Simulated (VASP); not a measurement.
A run of VASP 6.6.1:

INCAR

```
PREC = Accurate
ENCUT = 520
EDIFF = 1E-6
ISMEAR = 0
SIGMA = 0.15
LREAL = False
LASPH = True
NELM = 150
ALGO = Normal
ISIF = 2
LWAVE = False
LCHARG = False
ISPIN = 2
MAGMOM = 0.2
LORBIT = 11
NUPDOWN = 0.2
LMAXMIX = 4
GGA = PE
NBANDS = 16
```

Contents of KPOINTS:

```
Automatic mesh
0
Gamma
  22 22 22
```

POSCAR

```
Ti
1.0
   -1.6979213348      1.6979213348      1.6979213348
    1.6979213348     -1.6979213348      1.6979213348
    1.6979213348      1.6979213348     -1.6979213348
Ti
1
Direct
    0.0000000000      0.0000000000      0.0000000000
```

Potentials or basis: VASP PAW PBE potentials, release 64 (Ti_sv).

The run is started by

```sh
$ cat potpaw_PBE.64/Ti_sv/POTCAR > POTCAR
$ mpirun -np 1 vasp_std > vasp.out
```

Hardware: 1 thread of AMD EPYC 9R45 96-Core Processor (Zen 5), on a shared host.

Question: How long does it take, and how much memory?

Answer: Run time: 77 s on 1 thread of AMD EPYC 9R45 96-Core Processor (Zen 5), with other jobs on the host, peak memory 0.23 GiB. Counts: scf iterations 13, k points 328.
